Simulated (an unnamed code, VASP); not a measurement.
**Two plane-wave programs on K2F**

```xyz
6
Lattice="0.0000 5.1625 5.1625 5.1625 0.0000 5.1625 5.1625 5.1625 0.0000" Properties=species:S:1:pos:R:3 pbc="T T T"
K     1.2906    1.2906    1.2906
K     1.2906    3.8719    3.8719
K     3.8719    1.2906    3.8719
K     3.8719    3.8719    1.2906
F     5.1625    5.1625    5.1625
F     7.7438    7.7438    7.7438
```

Change from the starting cell: species swapped into the TmCo2 type (Fd-3m, No. 227).

Alike in both runs: functional PBE; k mesh 6 × 6 × 6; occupations gaussian, width 0.1 eV; no spin polarisation.

The unnamed code relaxed the structure, and its values are those at the end. VASP's run is a single point on that final structure, the one shown.

```csv
,VASP,unnamed code
version,VASP 6.6.1,unnamed code
potentials or method,"VASP PAW PBE potentials, release 64 (K_sv, F)","scalar-relativistic, plane waves, PAW"
plane-wave cutoff (eV),520,420
valence electrons in the cell,50,50
```

|  | VASP | unnamed code | unnamed code less VASP |
| --- | --- | --- | --- |
| gap on the k mesh at the Fermi level (eV) | none | none | - |
| pressure (GPa) | 0.0 | 0.0 | +0.06 |

A gap of «none» marks a metal or a gap that the smearing closes. The functional is the same, so the differences come from potentials, cutoffs and numerics.

Run times:

- unnamed code: 49 s of wall time on 1 thread of an Arm Neoverse V1, started by `dft run input.yaml --threads 1 --pin off --max-ram 2048MiB --backend cpu --events-out ev --progress --plain --runs-dir out`.

Each time is that of a single run on a shared host, so it is rough. The unnamed code's time covers its whole relaxation, of 6 steps. The unnamed code was a development build. These times show the scale of the cost.
